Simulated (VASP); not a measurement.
Input of a VASP 6.6.1 run:

Contents of INCAR:

```
ALGO = Normal ; EDIFF = 1E-6
ENCUT = 400 ; GGA = PE
GGA_COMPAT = False ; ISIF = 2
ISMEAR = -1 ; IVDW = 12
LASPH = True ; LCHARG = False
LREAL = False ; LWAVE = False
NBANDS = 78 ; NELM = 120
PREC = Accurate ; SIGMA = 0.1
```

File KPOINTS:

```
k-points
0
Gamma
  3 2 3
```

The input POSCAR:

```
Sc12H
1.0
    6.6200000000      0.0000000000      0.0000000000
   -4.9650000000      8.5996320000      0.0000000000
    0.0000000000      0.0000000000      5.2761400000
Sc H
12 1
Direct
   -0.0370667797     -0.0453740346     -0.0570303290
    0.2080441571      0.2372310815      0.4977881557
    0.0429786563      0.3285838278      0.0756992802
    0.1804772911      0.5930835180      0.5096528902
    0.0093322407      0.6445275798     -0.0033547252
    0.1228830188      0.8943173382      0.4385402965
    0.4421951303     -0.0436995444     -0.0281645294
    0.7185347349      0.2575226475      0.5439393193
    0.4890001505      0.3068038260     -0.0172664107
    0.6661330096      0.5916415958      0.5355998893
    0.5465699594      0.6964135210      0.0669239254
    0.6153989988      0.8791422703      0.4590666662
    0.4719258136      0.7084489197      0.7374330476
```

Potentials or basis: VASP PAW PBE potentials, release 64 (Sc_sv, H).

The run is started by

```bash
$ cat potpaw_PBE.64/Sc_sv/POTCAR potpaw_PBE.64/H/POTCAR > POTCAR
$ mpirun -np 1 vasp_std > vasp.out
```

Q: Estimate the largest force.

A: 2.532 eV/Å.

Q: Estimate the dispersion energy per atom.

A: -0.363 eV.

Q: What does it give for the pressure?

A: -1.1 GPa.

Stress tensor (GPa, compression positive):
```
-1.01  0.19  0.04
 0.19 -3.02 -0.37
 0.04 -0.37  0.61
```

Caveat: the k points lie up to 0.40 Å⁻¹ apart, too coarse for converged energies and pressures of a metal; the atoms stand as in a frame of molecular dynamics.

Timing: the PBE+D3(BJ) single point behind this (13 atoms in its input) took 7.5 min (wall time) on one MPI rank of Intel Xeon 8259CL. The host was shared with other jobs, which can slow a run.
